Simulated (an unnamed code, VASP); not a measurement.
## One calculation of NbCd3Rh, two programs

The input INCAR:

```
PREC     = Accurate       # precision mode
ENCUT    = 600            # plane-wave cutoff, eV
EDIFF    = 1E-7           # SCF threshold, eV
ISMEAR   = 0              # smearing method
SIGMA    = 0.1            # smearing width, eV
LREAL    = False          # projectors in reciprocal space
LASPH    = True           # aspherical terms in the spheres
NELM     = 100            # most SCF steps
ALGO     = Normal         # electronic algorithm
ISIF     = 3              # what is computed and relaxed
LWAVE    = False          # write WAVECAR
LCHARG   = False          # write CHGCAR
GGA      = PE             # functional
IBRION   = 2              # ionic algorithm
NSW      = 90             # ionic steps
EDIFFG   = -0.04          # ionic threshold
```

KPOINTS

```
regular mesh
0
Gamma
  4 4 4
```

POSCAR

```
NbCd3Rh
1.0
    4.5636820491      0.0000000000      0.0000000000
    0.0000000000      4.5636820491      0.0000000000
    0.0000000000      0.0000000000      4.5636820491
Nb Cd Rh
1 3 1
Direct
    0.0000000000      0.0000000000      0.0000000000
    0.0000000000      0.5000000000      0.5000000000
    0.5000000000      0.0000000000      0.5000000000
    0.5000000000      0.5000000000      0.0000000000
    0.5000000000      0.5000000000      0.5000000000
```

Input for the unnamed code:

```yaml
crystal:
  lattice:
    - [4.5636820491, 0.0, 0.0]
    - [0.0, 4.5636820491, 0.0]
    - [0.0, 0.0, 4.5636820491]
  atoms:
    - { symbol: Nb, position: [0.0, 0.0, 0.0] }
    - { symbol: Cd, position: [0.0, 0.5, 0.5] }
    - { symbol: Cd, position: [0.5, 0.0, 0.5] }
    - { symbol: Cd, position: [0.5, 0.5, 0.0] }
    - { symbol: Rh, position: [0.5, 0.5, 0.5] }
basis:
  ecutwfc: 420
kpoints:
  mp_grid: { grid: [4, 4, 4] }
hamiltonian:
  xc: pbe
scf:
  occupations: { method: gaussian, width: 0.1 }
  lower_state_search: "off"
output:
  forces: true
  stress: true
  eigenvalues: true
relax:
  adjacent_minimum: "off"
  f_tol: 0.04
  max_steps: 70
  cell: { stress_tol: 0.4 }
```

Alike in both runs: task relaxation of cell and atoms; functional PBE; k mesh 4 × 4 × 4; occupations gaussian, width 0.1 eV; no spin polarisation.

|  | VASP | unnamed code |
| --- | --- | --- |
| version | VASP 6.6.1 | unnamed code |
| potentials or method | VASP PAW PBE potentials, release 64 (Nb_sv, Cd, Rh_pv), cutoff 600 eV | scalar-relativistic, plane waves, PAW |
| valence electrons in the cell | 64 | 90 |

```csv
,VASP,unnamed code,unnamed code less VASP
"gap on the k mesh at the Fermi level, each at its own relaxed structure (eV)",none,none,-
relaxed volume (Å³/atom),24.86,24.47,-0.399
relaxed length of the cell vector where the two differ most in proportion (Å),4.991,4.964,-0.0268
```

A gap of «none» marks a metal or a gap that the smearing closes. VASP's potentials hold 64 valence electrons a cell and the unnamed code's 90, so a difference there can come from the potentials and not from the codes.

Noted on VASP's run: the volume moved by over 15 %.

Run times:

- unnamed code: 16 s of wall time on 1 thread of an Arm Neoverse V2, started by `dft run input.yaml --threads 1 --pin off --max-ram 2560MiB --backend cpu --events-out ev --progress --plain --runs-dir out`.

Each time is that of a single run on a host shared with other jobs, which can slow it. The unnamed code's time covers its whole relaxation, of 6 steps. The unnamed code was a development build.
